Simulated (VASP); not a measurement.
# C (Fd-3m) in VASP: further runs

Runs on C. Level: PBE. Tasks: relaxation of cell and atoms, single point.

Program: VASP 6.6.1. These are calculated values, not measurements. Logs are shortened: lines on timing, memory, paths and dates and some standing lists are left out, and cuts for length are marked.

**1. The cell of the first run**

The structure is cubic, space group Fd-3m (No. 227). The conventional cell has a = 3.555 Å, b = 3.555 Å, c = 3.555 Å, α = 90.00°, β = 90.00°, γ = 90.00°. C (site symmetry -43m) has 4 C at 1.54 Å within 2.1 Å.

**2. Relaxation of cell and atoms, PBE, target pressure 8 GPa, at which the enthalpy is minimised**

File INCAR:

```
PREC = Accurate ; ENCUT = 600
EDIFF = 1E-7 ; ISMEAR = 0
SIGMA = 0.02 ; LREAL = False
LASPH = True ; NELM = 120
ALGO = Normal ; ISIF = 3
LWAVE = False ; LCHARG = False
GGA = PE ; IBRION = 2
NSW = 70 ; EDIFFG = -0.004
PSTRESS = 80.0 ; GGA_COMPAT = False
NELMIN = 4
```

File KPOINTS:

```
Automatic mesh
0
Gamma
  18 18 18
```

File POSCAR:

```
C
1.0
    0.0000000000      1.7777349675      1.7777349675
    1.7777349675      0.0000000000      1.7777349675
    1.7777349675      1.7777349675      0.0000000000
C
2
Direct
    0.0000000000      0.0000000000      0.0000000000
    0.2500000000      0.2500000000      0.2500000000
```

Potentials or basis: VASP PAW PBE potentials, release 64 (C).

Command:

```bash
cat potpaw_PBE.64/C/POTCAR > POTCAR
mpirun -np 1 vasp_std > vasp.out
```

OUTCAR:

```text
PREC = Accurate
   ENCUT = 600
   EDIFF = 1E-7
   ISMEAR = 0
   LREAL = False
   LASPH = True
   NELM = 120
   ISIF = 3
   GGA = PE
   IBRION = 2
   NSW = 70
   EDIFFG = -0.004
   PSTRESS = 80.0
   NELMIN = 4

 ion  position               nearest neighbor table
   1  0.000  0.000  0.000-   2 1.54   2 1.54   2 1.54   2 1.54
   2  0.250  0.250  0.250-   1 1.54   1 1.54   1 1.54   1 1.54

  LATTYP: Found a face centered cubic cell.
 ALAT       =     3.5554699350

  Lattice vectors:

 A1 = (   0.0000000000,   1.7777349675,   1.7777349675)
 A2 = (   1.7777349675,   0.0000000000,   1.7777349675)
 A3 = (   1.7777349675,   1.7777349675,   0.0000000000)

Analysis of symmetry for initial positions (statically):
=====================================================================
 Subroutine PRICEL returns:
 Original cell was already a primitive cell.

 Routine SETGRP: Setting up the symmetry group for a
 face centered cubic supercell.

 Subroutine GETGRP returns: Found 48 space group operations
 (whereof 24 operations were pure point group operations)
 out of a pool of 48 trial point group operations.

The static configuration has the point symmetry T_d .
 The point group associated with its full space group is O_h .

Analysis of symmetry for dynamics (positions and initial velocities):
=====================================================================
 Subroutine PRICEL returns:
 Original cell was already a primitive cell.

 Routine SETGRP: Setting up the symmetry group for a
 face centered cubic supercell.

 Subroutine GETGRP returns: Found 48 space group operations
 (whereof 24 operations were pure point group operations)
 out of a pool of 48 trial point group operations.

The dynamic configuration has the point symmetry T_d .
 The point group associated with its full space group is O_h .

 Subroutine INISYM returns: Found 48 space group operations
 (whereof 24 operations are pure point group operations),
 and found     1 'primitive' translations

----------------------------------------------------------------------------------------

                                     Primitive cell

  volume of cell :      11.2365

  direct lattice vectors                    reciprocal lattice vectors
     0.000000000  1.777734968  1.777734968    -0.281256773  0.281256773  0.281256773
     1.777734968  0.000000000  1.777734968     0.281256773 -0.281256773  0.281256773
     1.777734968  1.777734968  0.000000000     0.281256773  0.281256773 -0.281256773

  length of vectors
     2.514096901  2.514096901  2.514096901     0.487151021  0.487151021  0.487151021

  position of ions in fractional coordinates (direct lattice)
     0.000000000  0.000000000  0.000000000
     0.250000000  0.250000000  0.250000000

  ion indices of the primitive-cell ions
   primitive index   ion index
                 1           1
                 2           2

----------------------------------------------------------------------------------------

 KPOINTS: Automatic mesh

Automatic generation of k-mesh.
 Grid dimensions read from file:
 generate k-points for:   18   18   18

 Generating k-lattice:

  Cartesian coordinates                     Fractional coordinates (reciprocal lattice)
    -0.015625376  0.015625376  0.015625376     0.055555556  0.000000000  0.000000000
     0.015625376 -0.015625376  0.015625376     0.000000000  0.055555556  0.000000000
     0.015625376  0.015625376 -0.015625376     0.000000000  0.000000000  0.055555556

  Length of vectors
     0.027063946  0.027063946  0.027063946

  Shift w.r.t. Gamma in fractional coordinates (k-lattice)
     0.000000000  0.000000000  0.000000000

 Subroutine IBZKPT returns following result:
 ===========================================

 Found    195 irreducible k-points:

 Following reciprocal coordinates:
            Coordinates               Weight
  0.000000  0.000000  0.000000      1.000000
  0.055556  0.000000  0.000000      8.000000
  0.111111  0.000000  0.000000      8.000000
  0.166667  0.000000  0.000000      8.000000
  0.222222  0.000000  0.000000      8.000000
  0.277778  0.000000  0.000000      8.000000
[... 16 lines left out ...]
 -0.277778  0.055556  0.000000     24.000000
 -0.222222  0.055556  0.000000     24.000000
 [... further k-points ...]
   k-points           NKPTS =    195   k-points in BZ     NKDIM =    195   number of bands    NBANDS=      8
   number of dos      NEDOS =    301   number of ions     NIONS =      2
   total plane-waves  NPLWV =   8000
   dimension x,y,z NGX =    20 NGY =   20 NGZ =   20
   dimension x,y,z NGXF=    40 NGYF=   40 NGZF=   40
   ions per type =               2
   NGX,Y,Z   is equivalent  to a cutoff of  13.23, 13.23, 13.23 a.u.
   NGXF,Y,Z  is equivalent  to a cutoff of  26.45, 26.45, 26.45 a.u.
 SYSTEM =  unknown system
   PREC   = accura    normal or accurate (medium, high low for compatibility)
   ISTART =      0    job   : 0-new  1-cont  2-samecut
   ICHARG =      2    charge: 1-file 2-atom 10-const
   ISPIN  =      1    spin polarized calculation?
   LNONCOLLINEAR =      F non collinear calculations
   LSORBIT =      F    spin-orbit coupling
   LASPH  =      T    aspherical Exc in radial PAW
   ENCUT  =  600.0 eV  44.10 Ry    6.64 a.u.   5.02  5.02  5.02*2*pi/ulx,y,z
   NELM   =    120;   NELMIN=  4; NELMDL= -5     # of ELM steps
   EDIFF  = 0.1E-06   stopping-criterion for ELM
   LREAL  =      F    real-space projection
   EDIFFG = -.4E-02   stopping-criterion for IOM
   NSW    =     70    number of steps for IOM
   IBRION =      2    ionic relax: 0-MD 1-quasi-New 2-CG
   NFREE  =      1    steps in history (QN), initial steepest desc. (CG)
   ISIF   =      3    stress and relaxation
   ISYM   =      2    0-nonsym 1-usesym 2-fastsym
   POTIM  = 0.5000    time-step for ionic-motion
   TEBEG  =    0.0;   TEEND  =   0.0 temperature during run
   PSTRESS=   80.0 pullay stress
   NELECT =       8.0000    total number of electrons
   NUPDOWN=      -1.0000    fix difference up-down
   EMIN   =  10.00;   EMAX   =-10.00  energy-range for DOS
   EFERMI =   0.00;   METHOD = LEGACY
   ISMEAR =     0;   SIGMA  =   0.02  broadening in eV -4-tet -1-fermi 0-gaus
   EFERMI_NEDOS =   21; number of points for ismear=-14 and -15
   IALGO  =     38    algorithm
   IMIX   =      4    mixing-type and parameters
     AMIX     =   0.40;   BMIX     =  1.00
     AMIX_MAG =   1.60;   BMIX_MAG =  1.00
  volume/ion in A,a.u.               =       5.62        37.91
  Fermi-wavevector in a.u.,A,eV,Ry     =   1.461822  2.762443 29.074608  2.136923
  Thomas-Fermi vector in A             =   2.578108
   LORBIT       =      0    0 simple, 1 ext, 2 COOP (PROOUT), +10 PAW based schemes
   GGA     = PE    functional components
   LHFCALC =     F    Hartree Fock is set to
   AEXX    =    0.0000 exact exchange contribution
   IVDW    =     0    specifies the selected vdW correction
   LEPSILON=     F    determine dielectric tensor
   LRPA    =     F    only Hartree local field effects (RPA)
 conjugate gradient relaxation of ions
 non-spin polarized calculation
 Gauss-broadening in eV      SIGMA  =   0.02
  energy-cutoff  :      600.00
  volume of cell :       11.24
 maximum number of plane-waves:       388
   NGX =  9   NGY =  9   NGZ =  9

--------------------------------------- Ionic step        1  -------------------------------------------

 number of electron       7.9999999 magnetization

 Free energy of the ion-electron system (eV)
  ---------------------------------------------------
  ext. energy  EPLUGINS =         0.00000000
  ---------------------------------------------------
  free energy    TOTEN  =       -18.18697766 eV

  energy without entropy =      -18.18697766  energy(sigma->0) =      -18.18697766

 E-fermi :   9.9593     XC(G=0): -13.2984

 val. band max:        9.8663370897   @ k =   0.0000   0.0000   0.0000
 cond. band min:      14.0353642272   @ k =   0.3889   0.3889   0.0000
 fundamental gap:      4.1690271375
 Fermi energy:         9.9592922597

 k-point     1 :       0.0000    0.0000    0.0000
  band No.  band energies     occupation
      1     -11.7382      2.00000
      2       9.8663      2.00000
      3       9.8663      2.00000
      4       9.8663      2.00000
      5      15.4827      0.00000
      6      15.4827      0.00000
      7      15.4827      0.00000
      8      23.4160      0.00000

 k-point     2 :       0.0556    0.0000    0.0000
  band No.  band energies     occupation
      1     -11.6522      2.00000
      2       9.2718      2.00000
      3       9.7133      2.00000
      4       9.7133      2.00000
      5      15.6825      0.00000
      6      15.6825      0.00000
      7      15.8490      0.00000
      8      23.4861      0.00000
[... 309 lines left out ...]
  FREE ENERGIE OF THE ION-ELECTRON SYSTEM (eV)
  ---------------------------------------------------
  free  energy   TOTEN  =       -18.1812216095 eV

  energy  without entropy=      -18.1812216095  energy(sigma->0) =      -18.18122161

  enthalpy is  TOTEN    =       -17.6256942787 eV   P V=        0.5555273307

--------------------------------------- Ionic step        3  -------------------------------------------

 number of electron       7.9999999 magnetization

 Free energy of the ion-electron system (eV)
  ---------------------------------------------------
  ext. energy  EPLUGINS =         0.00000000
  ---------------------------------------------------
  free energy    TOTEN  =       -18.18488023 eV

  energy without entropy =      -18.18488023  energy(sigma->0) =      -18.18488023

 E-fermi :  10.0332     XC(G=0): -13.3199

 val. band max:        9.9286153456   @ k =   0.0000   0.0000   0.0000
 cond. band min:      14.1068863270   @ k =   0.3889   0.3889   0.0000
 fundamental gap:      4.1782709814
 Fermi energy:        10.0331624185

 k-point     1 :       0.0000    0.0000    0.0000
  band No.  band energies     occupation
      1     -11.7337      2.00000
      2       9.9286      2.00000
      3       9.9286      2.00000
      4       9.9286      2.00000
      5      15.5568      0.00000
      6      15.5568      0.00000
      7      15.5568      0.00000
      8      23.5768      0.00000

 k-point     2 :       0.0556    0.0000    0.0000
  band No.  band energies     occupation
      1     -11.6476      2.00000
      2       9.3319      2.00000
      3       9.7748      2.00000
      4       9.7748      2.00000
      5      15.7575      0.00000
      6      15.7575      0.00000
      7      15.9255      0.00000
      8      23.6456      0.00000
[... 264 lines left out ...]
 POSITION                                       TOTAL-FORCE (eV/Angst)
 -----------------------------------------------------------------------------------
      0.00000      0.00000      0.00000         0.000000      0.000000      0.000000
      0.88760      0.88760      0.88760        -0.000000     -0.000000     -0.000000
 -----------------------------------------------------------------------------------
    total drift:                                0.000000      0.000000      0.000000

  FREE ENERGIE OF THE ION-ELECTRON SYSTEM (eV)
  ---------------------------------------------------
  free  energy   TOTEN  =       -18.1848802275 eV

  energy  without entropy=      -18.1848802275  energy(sigma->0) =      -18.18488023

  enthalpy is  TOTEN    =       -17.6262094549 eV   P V=        0.5586707726

 reached required accuracy - stopping structural energy minimisation
```

It took 27 s on 1 thread of Intel Xeon (Emerald Rapids), shared host; peak memory 0.13 GiB.

Results:

* Free energy: -18.1849 eV
* Relaxed volume: 5.59 Å³/atom
* Relaxed cell: a = 2.511 Å, b = 2.511 Å, c = 2.511 Å, α = 60.00°, β = 60.00°, γ = 60.00°
* Space group after relaxing (to 0.1 Å): Fd-3m (No. 227)
* Energy change on relaxing (the run minimises the enthalpy): +1.0 meV/atom
* Ionic steps: 3
* Pressure after relaxing: 8.0 GPa
* Band gap on the k mesh: 4.18 eV (least direct gap 5.63 eV)

The path:
```
step  energy change (eV)  largest force (eV/Å)  pressure (GPa)  volume (Å³)
   1              0.0000                0.0000            6.05        11.24
   2              0.0058                0.0000           10.64        11.13
   3              0.0021                0.0000            8.01        11.19
```

Final structure:
```
C
1.0
     0.00000    1.77521    1.77521
     1.77521    0.00000    1.77521
     1.77521    1.77521    0.00000
C
2
Cartesian
  0.0000 0.0000 0.0000
  0.8876 0.8876 0.8876
```

Levels at points of the mesh, in eV from the valence-band top:
```csv
k point,band 1,band 2,band 3,band 4,band 5,band 6,band 7,band 8
"(0.00, 0.00, 0.00)",-21.66,0.00,0.00,0.00,5.63,5.63,5.63,13.65
"(0.50, 0.00, 0.00)",-15.81,-13.53,-2.84,-2.84,8.52,8.52,9.04,15.82
"(0.50, 0.50, 0.00)",-12.86,-12.86,-6.38,-6.38,4.79,4.79,17.01,17.01
```

Caveat: the cell is relaxed towards a set pressure, so the run minimises the enthalpy, not the energy. A k mesh can miss the band edges.

**3. Single point, PBE**

This run uses another cell than the first one, of 5.68 Å³/atom.

File INCAR:

```
SYSTEM = C
PREC = Accurate
ENCUT = 600
EDIFF = 1E-6
ISMEAR = 0
SIGMA = 0.02
LREAL = .FALSE.
LASPH = .TRUE.
NELM = 120
ALGO = Normal
ISIF = 2
LWAVE = .FALSE.
LCHARG = .FALSE.
GGA = PE
NBANDS = 11
GGA_COMPAT = .FALSE.
```

File KPOINTS:

```
Automatic mesh
0
G
  18 18 18
  0 0 0
```

File POSCAR:

```
C
1.0
    0.0000000000      1.7844383441      1.7844383441
    1.7844383441      0.0000000000      1.7844383441
    1.7844383441      1.7844383441      0.0000000000
C
2
Direct
    0.0000000000      0.0000000000      0.0000000000
    0.2500000000      0.2500000000      0.2500000000
```

Potentials or basis: VASP PAW PBE potentials, release 64 (C).

Command:

```bash
cat potpaw_PBE.64/C/POTCAR > POTCAR
mpirun -np 1 vasp_std > vasp.out
```

It took 20 s on 1 thread of Intel Xeon 8481C, shared host; peak memory 0.13 GiB.

It converged, with:

| Item | Value |
| --- | --- |
| Free energy | -18.1903 eV |
| Pressure | 1.0 GPa |
| Band gap on the k mesh | 4.14 eV (least direct gap 5.59 eV) |

Levels at points of the mesh, in eV from the valence-band top:
```csv
k point,band 1,band 2,band 3,band 4,band 5,band 6,band 7,band 8
"(0.00, 0.00, 0.00)",-21.45,0.00,0.00,0.00,5.59,5.59,5.59,13.29
"(0.50, 0.00, 0.00)",-15.69,-13.35,-2.80,-2.80,8.45,8.45,8.82,15.68
"(0.50, 0.50, 0.00)",-12.75,-12.75,-6.29,-6.29,4.76,4.76,16.78,16.78
```

A k mesh can miss the band edges.

**4. Single point, PBE**

This run uses another cell than the first one, of 5.66 Å³/atom.

INCAR is that of step 3.

KPOINTS is that of step 3.

File POSCAR:

```
C
1.0
    0.0000000000      1.7824913700      1.7824913700
    1.7824913700      0.0000000000      1.7824913700
    1.7824913700      1.7824913700      0.0000000000
C
2
Direct
    0.0000000000      0.0000000000      0.0000000000
    0.2500000000      0.2500000000      0.2500000000
```

Command:

```bash
cat potpaw_PBE.64/C/POTCAR > POTCAR
mpirun -np 1 vasp_std > vasp.out
```

It took 18 s on 1 thread of Intel Xeon 8481C, shared host; peak memory 0.13 GiB.

The run converged. Its results:

| Item | Value |
| --- | --- |
| Free energy | -18.1898 eV |
| Pressure | 2.4 GPa |
| Band gap on the k mesh | 4.15 eV (least direct gap 5.59 eV) |

Levels at points of the mesh, in eV from the valence-band top:
```csv
k point,band 2,band 3,band 4,band 5,band 6,band 7
"(0.00, 0.00, 0.00)",0.00,0.00,0.00,5.59,5.59,5.59
"(0.50, 0.00, 0.00)",-13.39,-2.80,-2.80,8.47,8.47,8.87
"(0.50, 0.50, 0.00)",-12.77,-6.31,-6.31,4.76,4.76,16.83
```

**5. Overview**

| task | cell | gap on the mesh (eV) | pressure (GPa) |
| --- | --- | --- | --- |
| relaxation of cell and atoms | relaxed to 8 GPa from a = 2.514 Å, angles 60.0°, 2 atoms | 4.18 | 8.0 |
| single point | a = 2.524 Å, angles 60.0°, 2 atoms | 4.14 | 1.0 |
| single point | a = 2.521 Å, angles 60.0°, 2 atoms | 4.15 | 2.4 |

Alike in all rows: level PBE; potentials or basis VASP PAW PBE potentials, release 64 (C); no spin polarisation; k mesh 18 × 18 × 18; cutoff (eV) 600; smearing gaussian 0.02 eV.

Caveats: the cell is relaxed towards a set pressure, so the run minimises the enthalpy, not the energy (at least some runs).

Absolute energies hang on the potentials; compare differences alone.
